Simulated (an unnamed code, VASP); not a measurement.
**Two plane-wave programs on Mo**

The input INCAR:

```
PREC     = Accurate       # precision mode
ENCUT    = 600            # plane-wave cutoff, eV
EDIFF    = 1E-7           # SCF threshold, eV
ISMEAR   = 0              # smearing method
SIGMA    = 0.1            # smearing width, eV
LREAL    = F              # projectors in reciprocal space
LASPH    = T              # aspherical terms in the spheres
NELM     = 100            # most SCF steps
ALGO     = Normal         # electronic algorithm
ISIF     = 3              # what is computed and relaxed
LWAVE    = F              # write WAVECAR
LCHARG   = F              # write CHGCAR
GGA      = PE             # functional
IBRION   = 2              # ionic algorithm
NSW      = 90             # ionic steps
EDIFFG   = -0.04          # ionic threshold
```

File KPOINTS:

```
regular mesh
0
Gamma
  6 6 6
```

POSCAR

```
Mo
1.0
    2.4038500305      1.3878634622      1.8957360069
   -2.4038500305      1.3878634622      1.8957360069
    0.0000000000     -2.7757269244      1.8957360069
Mo
2
Direct
    0.3032700000      0.3032700000      0.3032700000
    0.6967300000      0.6967300000      0.6967300000
```

Input for the unnamed code:

```yaml
crystal:
  lattice:
    - [2.4038500305, 1.3878634622, 1.8957360069]
    - [-2.4038500305, 1.3878634622, 1.8957360069]
    - [0.0, -2.7757269244, 1.8957360069]
  atoms:
    - { symbol: Mo, position: [0.30327, 0.30327, 0.30327] }
    - { symbol: Mo, position: [0.69673, 0.69673, 0.69673] }
basis:
  ecutwfc: 420
kpoints:
  mp_grid: { grid: [6, 6, 6] }
hamiltonian:
  xc: pbe
scf:
  occupations: { method: gaussian, width: 0.1 }
  lower_state_search: "off"
output:
  forces: true
  stress: true
  eigenvalues: true
relax:
  adjacent_minimum: "off"
  f_tol: 0.04
  max_steps: 70
  cell: { stress_tol: 0.4 }
```

Alike in both runs: task relaxation of cell and atoms; functional PBE; k mesh 6 × 6 × 6; occupations gaussian, width 0.1 eV; no spin polarisation.

```csv
,VASP,unnamed code
version,VASP 6.6.1,unnamed code
potentials or method,"VASP PAW PBE potentials, release 64 (Mo_sv), cutoff 600 eV","scalar-relativistic, plane waves, PAW"
valence electrons in the cell,28,28
```

```tsv
	VASP	unnamed code	unnamed code less VASP
gap on the k mesh at the Fermi level, each at its own relaxed structure (eV)	none	none	-
relaxed volume (Å³/atom)	15.82	15.78	-0.041
relaxed cell length with the largest relative difference (Å)	3.163	3.160	-0.0028
```

A gap of «none» marks a metal or a gap that the smearing closes.

Noted on VASP's run: the volume moved by over 15 %.
